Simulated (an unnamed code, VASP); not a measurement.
Two plane-wave programs on SrTe

```
Sr Te
1.0
     0.00000    3.35964    3.35964
     3.35964    0.00000    3.35964
     3.35964    3.35964    0.00000
Sr Te
1 1
Cartesian
  0.0000 0.0000 0.0000
  3.3596 3.3596 3.3596
```

Alike in both runs: functional PBE; k mesh 8 × 8 × 8; occupations gaussian, width 0.02 eV; no spin polarisation.

The unnamed code relaxed the structure, and its values are those at the end. VASP's run is a single point on that final structure, the one shown.

```csv
,VASP,unnamed code
version,VASP 6.6.1,unnamed code
potentials or method,"VASP PAW PBE potentials, release 64 (Sr_sv, Te)","scalar-relativistic, plane waves, PAW"
plane-wave cutoff (eV),500,420
valence electrons in the cell,16,26
```

VASP gave:

| Item | Value |
| --- | --- |
| gap on the k mesh at the Fermi level (eV) | 1.76 |
| least direct gap on the mesh (eV) | 2.48 |
| pressure (GPa) | 0.1 |

Problem. What did the unnamed code give for the same quantities?

Solution. gap on the k mesh at the Fermi level (eV): 1.78; least direct gap on the mesh (eV): 2.50; pressure (GPa): 0.0.

The functional is the same, so the differences come from potentials, cutoffs and numerics. VASP's potentials hold 16 valence electrons a cell and the unnamed code's 26, so a difference there can come from the potentials and not from the codes.

Neither program's run includes spin-orbit coupling.

Cost of the runs:

|  | unnamed code | VASP |
| --- | --- | --- |
| wall time | 4.1 s | not given |
| run on | 2 threads | 1 core |
| processor | AMD EPYC 7R13 (Zen 3) | Intel Xeon 8259CL |
| launch command | `dft run input.yaml --threads 2 --pin off --max-ram 32768MiB --backend cpu --events-out ev --progress --plain --runs-dir out` | `mpirun -np 1 vasp_std > vasp.out` |

Each run was timed once on a host shared with other jobs, which can slow it. The unnamed code's time covers its whole relaxation, of 4 steps. The unnamed code was a development build.
